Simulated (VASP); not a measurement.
Here is a VASP 6.6.1 calculation.

The input POSCAR:

```
In3Sb
1.0
    4.8969391272     -0.0751813922     -0.0345111175
   -0.0751813922      4.8059213716      0.0455972522
   -0.0345111175      0.0455972522      4.7934012415
In Sb
3 1
Direct
    0.4788969500      0.5217821267      0.0252955946
    0.5199644772     -0.0153039979      0.4810802604
   -0.0029877162      0.5010716015      0.4953692145
    0.0046760719     -0.0019076515     -0.0200878749
```

INCAR.step1

```
SYSTEM = In3Sb
ALGO = Normal
EDIFF = 1E-4
ENCUT = 520
GGA = PE
ISMEAR = 0
LASPH = .True.
LCHARG = .False.
LREAL = .False.
LWAVE = .True.
NBANDS = 30
NELM = 60
PREC = Accurate
SIGMA = 0.1
```

Contents of INCAR.step2:

```
SYSTEM = In3Sb
ALGO = Normal
EDIFF = 1E-6
ENCUT = 520
ISIF = 2
ISMEAR = 0
ISTART = 1
LASPH = .True.
LCHARG = .False.
LMIXTAU = .True.
LREAL = .False.
LWAVE = .False.
METAGGA = R2SCAN
NBANDS = 30
NELM = 60
PREC = Accurate
SIGMA = 0.1
```

KPOINTS

```
k-points
0
Gamma
  1 1 1
  0 0 0
```

Potentials or basis: VASP PAW PBE potentials, release 64 (In_d, Sb).

Launch:

```sh
$ cat potpaw_PBE.64/In_d/POTCAR potpaw_PBE.64/Sb/POTCAR > POTCAR
$ cp INCAR.step1 INCAR
$ mpirun -np 1 vasp_gam > vasp.out
$ cp INCAR.step2 INCAR
$ mpirun -np 1 vasp_gam > vasp.out
```

Problem. Predict the pressure.

Solution. 5.1 GPa.

Problem. What does it give for the band gap on the k mesh?

Solution. 4.07 eV.

Stress tensor (GPa, compression positive):
```
 3.43  1.19  0.82
 1.19  6.17 -0.72
 0.82 -0.72  5.68
```

Caveat: the k points lie up to 1.31 Å⁻¹ apart; the PAW data sets were made with another functional, which shifts forces and pressure a little; spin-orbit coupling is left out, which moves the levels of the heavy elements. A k mesh can miss the band edges.

Cost: the r2SCAN single point behind this (4 atoms in its input) took 18 s of wall time on one MPI rank of AMD EPYC 9R45 (Zen 5). The host was shared with other jobs, which can slow a run.
